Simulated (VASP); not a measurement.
Input of a VASP 6.6.1 run:

Contents of POSCAR:

```
PbS
1.0
    0.0000000000      2.9458450378      2.9458450378
    2.9458450378      0.0000000000      2.9458450378
    2.9458450378      2.9458450378      0.0000000000
Pb S
1 1
Direct
    0.0000000000      0.0000000000      0.0000000000
    0.5000000000      0.5000000000      0.5000000000
```

INCAR.step1

```
PREC     = Accurate       # precision mode
ENCUT    = 520            # plane-wave cutoff, eV
EDIFF    = 1E-5           # SCF threshold, eV
ISMEAR   = -1             # smearing method
SIGMA    = 0.05           # smearing width, eV
LREAL    = False          # projectors in reciprocal space
LASPH    = True           # aspherical terms in the spheres
NELM     = 100            # most SCF steps
ALGO     = Normal         # electronic algorithm
ISIF     = 2              # what is computed and relaxed
LWAVE    = True           # write WAVECAR
LCHARG   = False          # write CHGCAR
GGA      = PE             # functional
NBANDS   = 17             # bands
```

Contents of INCAR.step2:

```
PREC     = Accurate       # precision mode
ENCUT    = 520            # plane-wave cutoff, eV
EDIFF    = 1E-6           # SCF threshold, eV
ISMEAR   = -1             # smearing method
SIGMA    = 0.05           # smearing width, eV
LREAL    = False          # projectors in reciprocal space
LASPH    = True           # aspherical terms in the spheres
NELM     = 100            # most SCF steps
ALGO     = Normal         # electronic algorithm
ISIF     = 2              # what is computed and relaxed
LWAVE    = False          # write WAVECAR
LCHARG   = False          # write CHGCAR
GGA      = PS             # functional
LHFCALC  = True           # exact exchange
AEXX     = 0.25           # exact-exchange fraction
HFSCREEN = 0.207          # screening, 1/A
PRECFOCK = Normal       
ISTART   = 1            
NBANDS   = 17             # bands
```

File KPOINTS:

```
Automatic mesh
0
Gamma
  4 4 4
```

Potentials or basis: VASP PAW PBE potentials, release 64 (Pb_d, S).

The run is started by

```console
$ cat potpaw_PBE.64/Pb_d/POTCAR potpaw_PBE.64/S/POTCAR > POTCAR
$ cp INCAR.step1 INCAR
$ mpirun -np 1 vasp_std > vasp.out
$ cp INCAR.step2 INCAR
$ mpirun -np 1 vasp_std > vasp.out
```

Task: Estimate the band gap on the k mesh.

Result: 0.62 eV.

Task: Estimate the pressure.

Result: 0.3 GPa.

Caveat: the k points lie up to 0.46 Å⁻¹ apart; the PAW data sets were made with another functional, which shifts forces and pressure a little; spin-orbit coupling is left out, which moves the levels of the heavy elements. A k mesh can miss the band edges.

Cost: a run of the VASP calculation behind this (2 atoms in its input) took 13 min of wall time on one MPI rank of Intel Xeon Platinum 8259CL (Skylake/Cascade Lake). The host was shared with other jobs, which can slow a run.
